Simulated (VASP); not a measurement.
Wanted: the native input for a VASP 6.6.1 run.

* Task: single point
* Functional: r2SCAN
* Potentials or basis: VASP PAW PBE potentials, release 64 (Ti_sv, C)
* Cutoff: 520 eV
* k mesh: 18 × 18 × 18
* Occupations: gaussian, width 0.15 eV
* Spin: no spin polarisation
* Dipole correction: no
* Further INCAR settings: ALGO = Normal; EDIFF = 1e-06; NBANDS = 15

The system is TiC.

```
Ti C
1.0
     0.00000    2.13154    2.16400
     2.13154    0.00000    2.16400
     2.13154    2.13154    0.00000
Ti C
1 1
Direct
  0.00000 0.00000 0.00000
  0.50000 0.50000 0.50000
```

This cell differs from its parent crystal: strain -0.015 along x and y, +0.000 along z.

These files were run (other wordings do the same):

POSCAR

```
TiC
1.0
    0.0000000000      2.1315400000      2.1640000000
    2.1315400000      0.0000000000      2.1640000000
    2.1315400000      2.1315400000      0.0000000000
Ti C
1 1
Direct
    0.0000000000      0.0000000000      0.0000000000
    0.5000000000      0.5000000000      0.5000000000
```

INCAR.step1

```
SYSTEM = TiC
PREC     = Accurate       ! precision mode
ENCUT    = 520            ! plane-wave cutoff, eV
ISMEAR   = 0              ! smearing method
SIGMA    = 0.15           ! smearing width, eV
LREAL    = .FALSE.        ! projectors in reciprocal space
LASPH    = .TRUE.         ! aspherical terms in the spheres
NELM     = 80             ! most SCF steps
NBANDS   = 15             ! bands
GGA      = PE             ! functional
ALGO     = Normal         ! electronic algorithm
EDIFF    = 1E-4           ! SCF threshold, eV
LWAVE    = .TRUE.         ! write WAVECAR
LCHARG   = .FALSE.        ! write CHGCAR
```

INCAR.step2

```
SYSTEM = TiC
PREC     = Accurate       ! precision mode
ENCUT    = 520            ! plane-wave cutoff, eV
EDIFF    = 1E-6           ! SCF threshold, eV
ISMEAR   = 0              ! smearing method
SIGMA    = 0.15           ! smearing width, eV
LREAL    = .FALSE.        ! projectors in reciprocal space
LASPH    = .TRUE.         ! aspherical terms in the spheres
NELM     = 80             ! most SCF steps
ALGO     = Normal         ! electronic algorithm
ISIF     = 2              ! what is computed and relaxed
LWAVE    = .FALSE.        ! write WAVECAR
LCHARG   = .FALSE.        ! write CHGCAR
METAGGA  = R2SCAN         ! meta-GGA
LMIXTAU  = .TRUE.       
NBANDS   = 15             ! bands
ISTART   = 1
```

KPOINTS

```
Automatic mesh
0
G
  18 18 18
  0 0 0
```

Potentials or basis: VASP PAW PBE potentials, release 64 (Ti_sv, C).

Launch:

```bash
$ cat potpaw_PBE.64/Ti_sv/POTCAR potpaw_PBE.64/C/POTCAR > POTCAR
$ cp INCAR.step1 INCAR
$ mpirun -np 1 vasp_std > vasp.out
$ cp INCAR.step2 INCAR
$ mpirun -np 1 vasp_std > vasp.out
```

It gave:

```json
{
 "Pressure": "9.5 GPa",
 "Band gap on the k mesh": "zero (bands 8 and 9 overlap by 1.44 eV)"
}
```

Caveat: the cell differs from its parent crystal (strain -0.015 along x and y, +0.000 along z); the stress differs along the axes, from 5 to 12 GPa; the PAW data sets were made with another functional, which shifts forces and pressure a little.

Run time: 3.2 min on 1 thread of Intel(R) Xeon(R) 6975P-C (Granite Rapids), with other jobs on the host, peak memory 0.26 GiB.
